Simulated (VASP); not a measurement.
# Cd (Im-3m) in VASP: further runs

Cd is run at these levels: PBE; tasks: single point.

Program: VASP 6.6.1. These are calculated values, not measurements. Logs are shortened: lines on timing, memory, paths and dates and some standing lists are left out, and cuts for length are marked.

## (1) The cell of the first run

The structure is cubic, space group Im-3m (No. 229). The conventional cell has a = 3.538 Å, b = 3.538 Å, c = 3.538 Å, α = 90.00°, β = 90.00°, γ = 90.00°. Cd (site symmetry m-3m) has 14 Cd at 3.06 to 3.54 Å within 4.0 Å.

This isn't the form of Cd at room conditions, which is hcp.

## (2) Single point, PBE (22.15 Å³/atom)

File INCAR:

```
PREC = Accurate
ENCUT = 500
EDIFF = 1E-6
ISMEAR = 0
SIGMA = 0.05
LREAL = False
LASPH = True
NELM = 120
ALGO = Normal
ISIF = 2
LWAVE = False
LCHARG = False
GGA = PE
NBANDS = 12
GGA_COMPAT = False
```

File KPOINTS:

```
regular mesh
0
Gamma
  16 16 16
```

File POSCAR:

```
Cd
1.0
   -1.7691669086      1.7691669086      1.7691669086
    1.7691669086     -1.7691669086      1.7691669086
    1.7691669086      1.7691669086     -1.7691669086
Cd
1
Direct
    0.0000000000      0.0000000000      0.0000000000
```

Potentials or basis: VASP PAW PBE potentials, release 64 (Cd).

On the command line:

```console
cat potpaw_PBE.64/Cd/POTCAR > POTCAR
mpirun -np 1 vasp_std > vasp.out
```

OUTCAR:

```text
PREC = Accurate
   ENCUT = 500
   EDIFF = 1E-6
   ISMEAR = 0
   LREAL = False
   LASPH = True
   NELM = 120
   ISIF = 2
   GGA = PE

 ion  position               nearest neighbor table
   1  0.000  0.000  0.000-

  LATTYP: Found a body centered cubic cell.
 ALAT       =     3.5383338172

  Lattice vectors:

 A1 = (  -1.7691669086,   1.7691669086,   1.7691669086)
 A2 = (   1.7691669086,  -1.7691669086,   1.7691669086)
 A3 = (   1.7691669086,   1.7691669086,  -1.7691669086)

Analysis of symmetry for initial positions (statically):
=====================================================================
 Subroutine PRICEL returns:
 Original cell was already a primitive cell.

 Routine SETGRP: Setting up the symmetry group for a
 body centered cubic supercell.

 Subroutine GETGRP returns: Found 48 space group operations
 (whereof 48 operations were pure point group operations)
 out of a pool of 48 trial point group operations.

The static configuration has the point symmetry O_h .

Analysis of symmetry for dynamics (positions and initial velocities):
=====================================================================
 Subroutine PRICEL returns:
 Original cell was already a primitive cell.

 Routine SETGRP: Setting up the symmetry group for a
 body centered cubic supercell.

 Subroutine GETGRP returns: Found 48 space group operations
 (whereof 48 operations were pure point group operations)
 out of a pool of 48 trial point group operations.

The dynamic configuration has the point symmetry O_h .

 Subroutine INISYM returns: Found 48 space group operations
 (whereof 48 operations are pure point group operations),
 and found     1 'primitive' translations

----------------------------------------------------------------------------------------

                                     Primitive cell

  volume of cell :      22.1496

  direct lattice vectors                    reciprocal lattice vectors
    -1.769166909  1.769166909  1.769166909     0.000000000  0.282618897  0.282618897
     1.769166909 -1.769166909  1.769166909     0.282618897  0.000000000  0.282618897
     1.769166909  1.769166909 -1.769166909     0.282618897  0.282618897  0.000000000

  length of vectors
     3.064286973  3.064286973  3.064286973     0.399683477  0.399683477  0.399683477

  position of ions in fractional coordinates (direct lattice)
     0.000000000  0.000000000  0.000000000

  ion indices of the primitive-cell ions
   primitive index   ion index
                 1           1

----------------------------------------------------------------------------------------

 KPOINTS: regular mesh

Automatic generation of k-mesh.
 Grid dimensions read from file:
 generate k-points for:   16   16   16

 Generating k-lattice:

  Cartesian coordinates                     Fractional coordinates (reciprocal lattice)
     0.000000000  0.017663681  0.017663681     0.062500000  0.000000000  0.000000000
     0.017663681  0.000000000  0.017663681     0.000000000  0.062500000  0.000000000
     0.017663681  0.017663681  0.000000000     0.000000000  0.000000000  0.062500000

  Length of vectors
     0.024980217  0.024980217  0.024980217

  Shift w.r.t. Gamma in fractional coordinates (k-lattice)
     0.000000000  0.000000000  0.000000000

 Subroutine IBZKPT returns following result:
 ===========================================

 Found    145 irreducible k-points:

 Following reciprocal coordinates:
            Coordinates               Weight
  0.000000  0.000000  0.000000      1.000000
  0.062500  0.000000  0.000000     12.000000
  0.125000  0.000000  0.000000     12.000000
  0.187500  0.000000  0.000000     12.000000
  0.250000  0.000000  0.000000     12.000000
  0.312500  0.000000  0.000000     12.000000
[... 16 lines left out ...]
  0.187500  0.187500  0.000000     24.000000
  0.250000  0.187500  0.000000     48.000000
 [... further k-points ...]
   k-points           NKPTS =    145   k-points in BZ     NKDIM =    145   number of bands    NBANDS=     12
   number of dos      NEDOS =    301   number of ions     NIONS =      1
   total plane-waves  NPLWV =  13824
   dimension x,y,z NGX =    24 NGY =   24 NGZ =   24
   dimension x,y,z NGXF=    48 NGYF=   48 NGZF=   48
   ions per type =               1
   NGX,Y,Z   is equivalent  to a cutoff of  13.02, 13.02, 13.02 a.u.
   NGXF,Y,Z  is equivalent  to a cutoff of  26.04, 26.04, 26.04 a.u.
 SYSTEM =  unknown system
   PREC   = accura    normal or accurate (medium, high low for compatibility)
   ISTART =      0    job   : 0-new  1-cont  2-samecut
   ICHARG =      2    charge: 1-file 2-atom 10-const
   ISPIN  =      1    spin polarized calculation?
   LNONCOLLINEAR =      F non collinear calculations
   LSORBIT =      F    spin-orbit coupling
   LASPH  =      T    aspherical Exc in radial PAW
   ENCUT  =  500.0 eV  36.75 Ry    6.06 a.u.   5.59  5.59  5.59*2*pi/ulx,y,z
   NELM   =    120;   NELMIN=  2; NELMDL= -5     # of ELM steps
   EDIFF  = 0.1E-05   stopping-criterion for ELM
   LREAL  =      F    real-space projection
   EDIFFG = 0.1E-04   stopping-criterion for IOM
   NSW    =      0    number of steps for IOM
   IBRION =     -1    ionic relax: 0-MD 1-quasi-New 2-CG
   NFREE  =      0    steps in history (QN), initial steepest desc. (CG)
   ISIF   =      2    stress and relaxation
   ISYM   =      2    0-nonsym 1-usesym 2-fastsym
   POTIM  = 0.5000    time-step for ionic-motion
   TEBEG  =    0.0;   TEEND  =   0.0 temperature during run
   PSTRESS=    0.0 pullay stress
   NELECT =      12.0000    total number of electrons
   NUPDOWN=      -1.0000    fix difference up-down
   EMIN   =  10.00;   EMAX   =-10.00  energy-range for DOS
   EFERMI =   0.00;   METHOD = LEGACY
   ISMEAR =     0;   SIGMA  =   0.05  broadening in eV -4-tet -1-fermi 0-gaus
   EFERMI_NEDOS =   21; number of points for ismear=-14 and -15
   IALGO  =     38    algorithm
   IMIX   =      4    mixing-type and parameters
     AMIX     =   0.40;   BMIX     =  1.00
     AMIX_MAG =   1.60;   BMIX_MAG =  1.00
  volume/ion in A,a.u.               =      22.15       149.47
  Fermi-wavevector in a.u.,A,eV,Ry     =   1.334586  2.522001 24.233592  1.781119
  Thomas-Fermi vector in A             =   2.463356
   LORBIT       =      0    0 simple, 1 ext, 2 COOP (PROOUT), +10 PAW based schemes
   GGA     = PE    functional components
   LHFCALC =     F    Hartree Fock is set to
   AEXX    =    0.0000 exact exchange contribution
   IVDW    =     0    specifies the selected vdW correction
   LEPSILON=     F    determine dielectric tensor
   LRPA    =     F    only Hartree local field effects (RPA)
 non-spin polarized calculation
 Gauss-broadening in eV      SIGMA  =   0.05
  energy-cutoff  :      500.00
  volume of cell :       22.15
 maximum number of plane-waves:       586
   NGX = 11   NGY = 11   NGZ = 11

 number of electron      11.9999999 magnetization

 Free energy of the ion-electron system (eV)
  ---------------------------------------------------
  ext. energy  EPLUGINS =         0.00000000
  ---------------------------------------------------
  free energy    TOTEN  =        -0.68495708 eV

  energy without entropy =       -0.68484171  energy(sigma->0) =       -0.68489939

 E-fermi :   2.8489     XC(G=0): -10.9103

 val. band max:        2.7732148936   @ k =   0.3750   0.1250   0.0625
 cond. band min:       2.8674291404   @ k =   0.5000   0.5000   0.2500
 fundamental gap:      0.0942142469
 Fermi energy:         2.8488669477

 k-point     1 :       0.0000    0.0000    0.0000
  band No.  band energies     occupation
      1      -6.4412      2.00000
      2      -6.4412      2.00000
      3      -6.4412      2.00000
      4      -5.9397      2.00000
      5      -5.8094      2.00000
      6      -5.8094      2.00000
      7      18.2653      0.00000
      8      18.2653      0.00000
      9      18.2653      0.00000
     10      19.0127      0.00000
     11      19.0127      0.00000
     12      19.0127      0.00000

 k-point     2 :       0.0625    0.0000    0.0000
  band No.  band energies     occupation
      1      -6.4537      2.00000
      2      -6.4376      2.00000
      3      -6.4048      2.00000
      4      -5.8464      2.00000
      5      -5.8092      2.00000
      6      -5.8089      2.00000
      7      17.0947      0.00000
      8      17.9142      0.00000
      9      18.1138      0.00000
     10      18.3423      0.00000
     11      18.4827      0.00000
     12      18.7679      0.00000

 k-point     3 :       0.1250    0.0000    0.0000
  band No.  band energies     occupation
      1      -6.4891      2.00000
      2      -6.4450      2.00000
      3      -6.2998      2.00000
      4      -5.8642      2.00000
      5      -5.8073      2.00000
      6      -5.4899      2.00000
      7      14.6741      0.00000
      8      16.8052      0.00000
      9      17.0741      0.00000
     10      17.7664      0.00000
     11      18.0624      0.00000
     12      19.0544      0.00000
[... 286 lines left out ...]
 k-point    23 :       0.1875    0.1875    0.0000
  band No.  band energies     occupation
      1      -6.6508      2.00000
      2      -6.4821      2.00000
      3      -5.9864      2.00000
      4      -5.9319      2.00000
      5      -5.7546      2.00000
      6      -2.8002      2.00000
      7       8.7490      0.00000
      8       9.5084      0.00000
      9      13.4670      0.00000
     10      18.1504      0.00000
     11      19.3811      0.00000
     12      22.0189      0.00000

 k-point    24 :       0.2500    0.1875    0.0000
  band No.  band energies     occupation
      1      -6.6935      2.00000
      2      -6.5063      2.00000
      3      -5.9589      2.00000
      4      -5.9083      2.00000
      5      -5.6969      2.00000
      6      -1.6630      2.00000
      7       6.8133      0.00000
      8       8.5775      0.00000
      9      12.8839      0.00000
     10      18.1428      0.00000
     11      19.8826      0.00000
     12      22.4490      0.00000

 [... further k-points ...]

------------------------ aborting loop because EDIFF is reached ----------------------------------------

  FORCE on cell =-STRESS in cart. coord.  units (eV):
  Direction    XX          YY          ZZ          XY          YZ          ZX
  --------------------------------------------------------------------------------------
  -------------------------------------------------------------------------------------
  Total        0.3636362      0.3636362      0.3636362      0.0000000     -0.0000000      0.0000000
  in kB       26.3033618     26.3033618     26.3033618      0.0000000     -0.0000000      0.0000000
  external PRESSURE =      26.3033618 kB  Pullay stress =       0.0000000 kB

 VOLUME and BASIS-vectors are now :
 -----------------------------------------------------------------------------
  energy-cutoff  :      500.00
  volume of cell :       22.15
      direct lattice vectors                 reciprocal lattice vectors
    -1.769166909  1.769166909  1.769166909     0.000000000  0.282618897  0.282618897
     1.769166909 -1.769166909  1.769166909     0.282618897  0.000000000  0.282618897
     1.769166909  1.769166909 -1.769166909     0.282618897  0.282618897  0.000000000

 POSITION                                       TOTAL-FORCE (eV/Angst)
 -----------------------------------------------------------------------------------
      0.00000      0.00000      0.00000         0.000000      0.000000     -0.000000
 -----------------------------------------------------------------------------------
    total drift:                                0.000000      0.000000     -0.000000

  FREE ENERGIE OF THE ION-ELECTRON SYSTEM (eV)
  ---------------------------------------------------
  free  energy   TOTEN  =        -0.6849570762 eV

  energy  without entropy=       -0.6848417134  energy(sigma->0) =       -0.68489939
```

It took 20 s on 1 thread of Intel Xeon 8481C, shared host; peak memory 0.16 GiB.

What came out:

```yaml
Free_energy: -0.6850 eV
Pressure: 2.6 GPa
Band_gap_on_the_k_mesh: zero (bands 6 and 7 overlap by 4.36 eV)
```

## (3) Single point, PBE

This run uses another cell than the first one, of 21.61 Å³/atom.

File INCAR:

```
SYSTEM = Cd
PREC = Accurate
ENCUT = 500
EDIFF = 1E-6
ISMEAR = 0
SIGMA = 0.05
LREAL = .False.
LASPH = .True.
NELM = 120
ALGO = Normal
ISIF = 2
LWAVE = .False.
LCHARG = .False.
GGA = PE
NBANDS = 12
GGA_COMPAT = .False.
```

File KPOINTS:

```
regular mesh
0
Gamma
  16 16 16
  0 0 0
```

File POSCAR:

```
Cd
1.0
   -1.7547300608      1.7547300608      1.7547300608
    1.7547300608     -1.7547300608      1.7547300608
    1.7547300608      1.7547300608     -1.7547300608
Cd
1
Direct
    0.0000000000      0.0000000000      0.0000000000
```

Potentials or basis: VASP PAW PBE potentials, release 64 (Cd).

On the command line:

```console
cat potpaw_PBE.64/Cd/POTCAR > POTCAR
mpirun -np 1 vasp_std > vasp.out
```

Run time: 12 s. Hardware: 1 thread of Intel Xeon 8481C, shared host; peak memory 0.16 GiB.

The run converged. Its results:

* Free energy: -0.6738 eV
* Pressure: 4.0 GPa
* Band gap on the k mesh: zero (bands 6 and 7 overlap by 4.34 eV)

Levels at points of the mesh, in eV from the Fermi level:
```
           k point  band 2  band 3  band 4  band 5  band 6  band 7  band 8  band 9  band 10  band 11
(0.00, 0.00, 0.00)   -9.36   -9.36   -8.97   -8.69   -8.69   15.53   15.53   15.53    16.52    16.52
(0.50, 0.00, 0.00)   -9.70   -8.73   -8.67   -8.24   -2.22   -0.93    9.45   10.06    13.77    14.44
(0.50, 0.50, 0.50)   -9.87   -8.35   -8.35   -8.35    3.41    3.41    3.41    5.91     8.07     8.07
```

Caveat: the cell stands under pressure.

The gap in the log of VASP goes by the Fermi energy; the results here count the filled bands.